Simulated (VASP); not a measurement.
Wanted: the native input for a VASP 6.6.1 run.

```yaml
Task: single point
Functional: RPBE
Potentials_or_basis: VASP PAW PBE potentials, release 64 (Ni)
Cutoff: 520 eV
k_mesh: 14 × 14 × 14
Occupations: fermi-dirac, width 0.1 eV
Spin: no spin polarisation
Dipole_correction: no
Further_INCAR_settings: ALGO = Normal; EDIFF = 1e-07; NBANDS = 11
```

The structure of Ni lies in POSCAR:

```
Ni
1.0
    2.3518968950      0.0000000000      0.0000000000
    0.0000000000      2.3518968950      0.0000000000
    0.0000000000      0.0000000000      2.3518968950
Ni
1
Direct
    0.0000000000      0.0000000000      0.0000000000
```

This isn't the form of Ni at room conditions, which is fcc.

These files were run (other wordings do the same):

INCAR

```
ALGO = Normal
EDIFF = 1E-7
ENCUT = 520
GGA = RP
ISIF = 2
ISMEAR = -1
LASPH = True
LCHARG = False
LREAL = False
LWAVE = False
NBANDS = 11
NELM = 60
PREC = Accurate
SIGMA = 0.1
```

KPOINTS

```
k-points
0
Gamma
  14 14 14
```

Potentials or basis: VASP PAW PBE potentials, release 64 (Ni).

Command:

```sh
$ cat potpaw_PBE.64/Ni/POTCAR > POTCAR
$ mpirun -np 1 vasp_std > vasp.out
```

It gave:

| Item | Value |
| --- | --- |
| Pressure | 0.0 GPa |
| Band gap on the k mesh | zero (bands 5 and 6 overlap by 1.22 eV) |

Caveat: the PAW data sets were made with another functional, which shifts forces and pressure a little; the run has no spin polarisation.

Run time: 15 s on 1 thread of Intel Xeon 8259CL (shared host), peak memory 0.13 GiB.
